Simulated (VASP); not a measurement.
Wanted: the native input for a VASP 6.6.1 run.

```yaml
Task: single point
Functional: B3LYP
Potentials_or_basis: VASP PAW PBE potentials, release 64 (Sb)
Cutoff: 400 eV
k_mesh: 4 × 4 × 4
Occupations: fermi-dirac, width 0.05 eV
Spin: no spin polarisation
Dipole_correction: no
Grid_for_exact_exchange_PRECFOCK: Normal
Further_INCAR_settings: ALGO = Normal; EDIFF = 1e-06; NBANDS = 8
Share_of_exact_exchange: 0.2
```

The system is Sb.

```
Sb
1.0
     3.16000    0.00000    0.00000
     0.00000    3.16000    0.00000
     0.00000    0.00000    3.16000
Sb
1
Direct
  0.00000 0.00000 0.00000
```

This isn't the form of Sb at room conditions, which is rhombohedral.

These files were run (other wordings do the same):

POSCAR

```
Sb
1.0
    3.1600000000      0.0000000000      0.0000000000
    0.0000000000      3.1600000000      0.0000000000
    0.0000000000      0.0000000000      3.1600000000
Sb
1
Direct
    0.0000000000      0.0000000000      0.0000000000
```

INCAR.step1

```
PREC = Accurate
ENCUT = 400
EDIFF = 1E-5
ISMEAR = -1
SIGMA = 0.05
LREAL = F
LASPH = T
NELM = 120
ALGO = Normal
ISIF = 2
LWAVE = T
NBANDS = 8
GGA = PE
GGA_COMPAT = F
```

INCAR.step2

```
PREC = Accurate
ENCUT = 400
EDIFF = 1E-6
ISMEAR = -1
SIGMA = 0.05
LREAL = F
LASPH = T
NELM = 120
ALGO = Normal
ISIF = 2
LWAVE = F
LCHARG = T
GGA = B3
LHFCALC = T
AEXX = 0.2
AGGAX = 0.72
AGGAC = 0.81
ALDAC = 0.19
PRECFOCK = Normal
LELF = T
LVHAR = T
NBANDS = 8
ISTART = 1
GGA_COMPAT = F
```

KPOINTS

```
Automatic mesh
0
Gamma
  4 4 4
```

Potentials or basis: VASP PAW PBE potentials, release 64 (Sb).

The run is started by

```bash
$ cat potpaw_PBE.64/Sb/POTCAR > POTCAR
$ cp INCAR.step1 INCAR
$ mpirun -np 1 vasp_std > vasp.out
$ cp INCAR.step2 INCAR
$ mpirun -np 1 vasp_std > vasp.out
```

It gave:

```
Pressure               : -2.1 GPa
Band gap on the k mesh : zero (an odd number of electrons rules out a gap without spin polarisation)
```

Caveat: the k points lie up to 0.50 Å⁻¹ apart, too coarse for converged energies and pressures of a metal; the PAW data sets were made with another functional, which shifts forces and pressure a little; spin-orbit coupling is left out, which moves the levels of the heavy elements; an odd number of electrons without spin polarisation forces a metal; a magnetic or distorted state may lie lower.

Wall time 45 s on 1 thread of AMD EPYC 7R43 64-Core Processor (Zen 3), on a shared host, peak memory 0.1 GiB.
